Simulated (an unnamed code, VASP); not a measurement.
## Two plane-wave programs on La3AlN4

Contents of INCAR:

```
PREC     = Accurate       # precision mode
ENCUT    = 520            # plane-wave cutoff, eV
EDIFF    = 1E-6           # SCF threshold, eV
ISMEAR   = -1             # smearing method
SIGMA    = 0.02           # smearing width, eV
LREAL    = False          # projectors in reciprocal space
LASPH    = True           # aspherical terms in the spheres
NELM     = 80             # most SCF steps
ALGO     = Normal         # electronic algorithm
ISIF     = 2              # what is computed and relaxed
LWAVE    = False          # write WAVECAR
LCHARG   = True           # write CHGCAR
GGA      = PE             # functional
LELF     = True           # ELF
LVHAR    = True         
NBANDS   = 38             # bands
```

File KPOINTS:

```
regular mesh
0
Gamma
  4 8 4
```

File POSCAR:

```
La3AlN4
1.0
    5.7668637011      0.0000000000      0.0793337530
    0.0000000000      3.7502733648      0.0000000000
    0.0855056388      0.0000000000      6.8752393134
Al La N
1 3 4
Direct
    0.0032499663      0.0000000000      0.6461291046
    0.0106932385      0.5000000000      0.1594750050
    0.5292052205      0.5000000000      0.8319656350
    0.5088389378      0.0000000000      0.3707048290
    0.6806321181      0.0000000000      0.6775664722
    0.5930168765      0.5000000000      0.1768768201
    0.1027492138      0.5000000000      0.7711750563
    0.0716144285      0.0000000000      0.3661070777
```

Input for the unnamed code:

```yaml
crystal:
  lattice:
    - [5.7668637011, 0.0, 0.079333753]
    - [0.0, 3.7502733648, 0.0]
    - [0.0855056388, 0.0, 6.8752393134]
  atoms:
    - { symbol: Al, position: [0.0032499663, 0.0, 0.6461291046] }
    - { symbol: La, position: [0.0106932385, 0.5, 0.159475005] }
    - { symbol: La, position: [0.5292052205, 0.5, 0.831965635] }
    - { symbol: La, position: [0.5088389378, 0.0, 0.370704829] }
    - { symbol: "N", position: [0.6806321181, 0.0, 0.6775664722] }
    - { symbol: "N", position: [0.5930168765, 0.5, 0.1768768201] }
    - { symbol: "N", position: [0.1027492138, 0.5, 0.7711750563] }
    - { symbol: "N", position: [0.0716144285, 0.0, 0.3661070777] }
kpoints:
  mp_grid: { grid: [4, 8, 4] }
  band_path:
    path:
      - [0.0, 0.0, 0.0]
      - [0.0, -0.5, 0.0]
      - [7.999928135124e-19, -0.5, -0.5]
      - [7.999928135124e-19, 0.0, -0.5]
      - [0.0, 0.0, 0.0]
      - [-0.5, 0.0, -0.5]
      - [-0.5, -0.5, -0.5]
      - [0.0, -0.5, 0.0]
      - [-0.5, -0.5, -3.503089059646e-17]
      - [-0.5, 0.0, -3.503089059646e-17]
      - [0.0, 0.0, 0.0]
    npoints: 10
hamiltonian:
  xc: pbe
scf:
  occupations: { method: fermi_dirac, width: 0.02 }
  n_extra_bands: 6
output:
  forces: true
  stress: true
  eigenvalues: true
  write_density: true
  write_potential: true
  elf: true
  volumetric_format: npy
```

Alike in both runs: task single point; functional PBE; k mesh 4 × 8 × 4; occupations fermi-dirac, width 0.02 eV; no spin polarisation.

```csv
,VASP,unnamed code
version,VASP 6.6.1,unnamed code
potentials or method,"VASP PAW PBE potentials, release 64 (Al, La, N)","plane waves, PAW"
plane-wave cutoff (eV),520,420
valence electrons in the cell,56,56
```

```csv
,VASP,unnamed code,unnamed code less VASP
gap on the k mesh at the Fermi level (eV),0.75,0.74,-0.015
pressure (GPa),0.9,1.1,+0.17
"traceless stress, the component that is largest in VASP (GPa)",0.06,0.04,-0.016
rms of the force components (eV/Å),0.072,0.071,-0.0019
```

Atom by atom the forces differ by 0.005 eV/Å (rms over components). With one functional, cell and mesh, what is left measures potentials, basis and numerics.

Neither program's run includes spin-orbit coupling.

Time and hardware:

- unnamed code: 7.8 s of wall time on 4 threads of an Intel Xeon 6975P-C (Granite Rapids), started by `dft run input.yaml --threads 4 --pin off --max-ram 6451MiB --backend cpu --events-out ev --progress --plain --runs-dir out`.

Each run was timed once on a host shared with other jobs, which can slow it. A time includes anything else that the run computed. The unnamed code was a development build.
